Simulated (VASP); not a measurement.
A run of VASP 6.6.1:

File INCAR:

```
SYSTEM = NaTiO2
PREC = Accurate ; ENCUT = 520
EDIFF = 1E-6 ; ISMEAR = -1
SIGMA = 0.03 ; LREAL = .False.
LASPH = .True. ; NELM = 60
ALGO = Normal ; ISIF = 2
LWAVE = .False. ; LCHARG = .True.
GGA = CA ; LELF = .True.
LVHAR = .True. ; NBANDS = 24
```

KPOINTS

```
Automatic mesh
0
Gamma
  10 10 10
  0 0 0
```

POSCAR

```
NaTiO2
1.0
    1.4271462270      0.8239632583      5.1143443036
   -1.4271462270      0.8239632583      5.1143443036
    0.0000000000     -1.6479265167      5.1143443036
Na Ti O
1 1 2
Direct
    0.0000000000      0.0000000000      0.0000000000
    0.5000000000      0.5000000000      0.5000000000
    0.7638036100      0.7638036100      0.7638036100
    0.2361963900      0.2361963900      0.2361963900
```

Potentials or basis: VASP PAW LDA potentials, release 64 (Na_pv, Ti_sv, O).

Run with:

```sh
$ cat potpaw_LDA.64/Na_pv/POTCAR potpaw_LDA.64/Ti_sv/POTCAR potpaw_LDA.64/O/POTCAR > POTCAR
$ mpirun -np 1 vasp_std > vasp.out
```

Hardware: 1 thread of Intel(R) Xeon(R) 6975P-C (Granite Rapids) (shared host).

Problem. How long does it take, and how much memory?

Solution. Wall time 2.3 min on 1 thread of Intel(R) Xeon(R) 6975P-C (Granite Rapids), with other jobs on the host, peak memory 0.26 GiB. Counts: scf iterations 14, k points 116.
